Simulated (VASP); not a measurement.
A run of VASP 6.6.1 is set up as follows.

INCAR

```
SYSTEM = NiN2
PREC     = Accurate       ! precision mode
ENCUT    = 600            ! plane-wave cutoff, eV
EDIFF    = 1E-6           ! SCF threshold, eV
ISMEAR   = 0              ! smearing method
SIGMA    = 0.1            ! smearing width, eV
LREAL    = .False.        ! projectors in reciprocal space
LASPH    = .True.         ! aspherical terms in the spheres
NELM     = 120            ! most SCF steps
ALGO     = Normal         ! electronic algorithm
ISIF     = 2              ! what is computed and relaxed
LWAVE    = .False.        ! write WAVECAR
LCHARG   = .False.        ! write CHGCAR
GGA      = PE             ! functional
NBANDS   = 29             ! bands
GGA_COMPAT= .False.
```

File KPOINTS:

```
regular mesh
0
Gamma
  12 12 12
  0 0 0
```

The input POSCAR:

```
NiN2
1.0
    0.0000000000     -2.3299953372     -2.3299953372
   -2.3299953372      0.0000000000     -2.3299953372
    2.3299953372      2.3299953372     -4.6599906744
Ni N
2 4
Direct
    1.0000000000      1.0000000000      0.0000000000
    0.5000000000      0.5000000000      0.5000000000
    0.6250000000      0.6250000000      0.1250000000
    0.1250000000      0.1250000000      0.6250000000
    0.8750000000      0.8750000000      0.3750000000
    0.3750000000      0.3750000000      0.8750000000
```

Potentials or basis: VASP PAW PBE potentials, release 64 (Ni, N).

The run is started by

```bash
$ cat potpaw_PBE.64/Ni/POTCAR potpaw_PBE.64/N/POTCAR > POTCAR
$ mpirun -np 1 vasp_std > vasp.out
```

(1) Estimate the band gap on the k mesh.

(2) Predict the pressure.

Answers

(1) zero (bands 20 and 21 overlap by 0.99 eV).

(2) -0.1 GPa.

Caveat: the run has no spin polarisation.

The PBE single point behind this (6 atoms in its input) took 13 min of wall time on one MPI rank of Intel Xeon 8259CL. The host was shared, so the time is rough.
